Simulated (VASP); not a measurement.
# GaF: single point with PBE-based screened hybrid with 25 % exact exchange

Crystal: GaF.

```xyz
2
Lattice="3.1709 0.0000 0.0000 0.0000 3.1709 0.0000 0.0000 0.0000 3.1709" Properties=species:S:1:pos:R:3 pbc="T T T"
Ga    0.0000    0.0000    0.0000
F     1.5854    1.5854    1.5854
```

```yaml
Program: VASP 6.6.1
Task: single point
Functional: PBE-based screened hybrid with 25 % exact exchange
Potentials_or_basis: VASP PAW PBE potentials, release 64 (Ga_d, F)
Cutoff: 520 eV
k_mesh: 4 × 4 × 4
Occupations: fermi-dirac, width 0.05 eV
Spin: no spin polarisation
```

The pressure is 0.0 GPa. The band gap on the k mesh is 0.61 eV (least direct gap 1.90 eV).

Levels at points of the mesh, in eV from the valence-band top:
| k point | band 8 | band 9 | band 10 | band 11 | band 12 | band 13 |
| --- | --- | --- | --- | --- | --- | --- |
| (0.00, 0.00, 0.00) | -4.59 | -4.59 | -4.59 | 9.09 | 9.09 | 9.09 |
| (0.50, 0.00, 0.00) | -4.31 | -4.31 | -1.30 | 0.61 | 9.20 | 9.20 |
| (0.50, 0.50, 0.00) | -5.99 | -4.21 | -2.90 | 3.82 | 3.82 | 9.69 |
| (0.50, 0.50, 0.50) | -5.19 | -5.19 | 0.00 | 2.72 | 2.72 | 2.72 |

It took 4.2 min on 1 thread of Intel(R) Xeon(R) Platinum 8488C (Sapphire Rapids) (shared host), peak memory 0.25 GiB.

Caveat: the k points lie up to 0.50 Å⁻¹ apart; the PAW data sets were made with another functional, which shifts forces and pressure a little. A k mesh can miss the band edges.
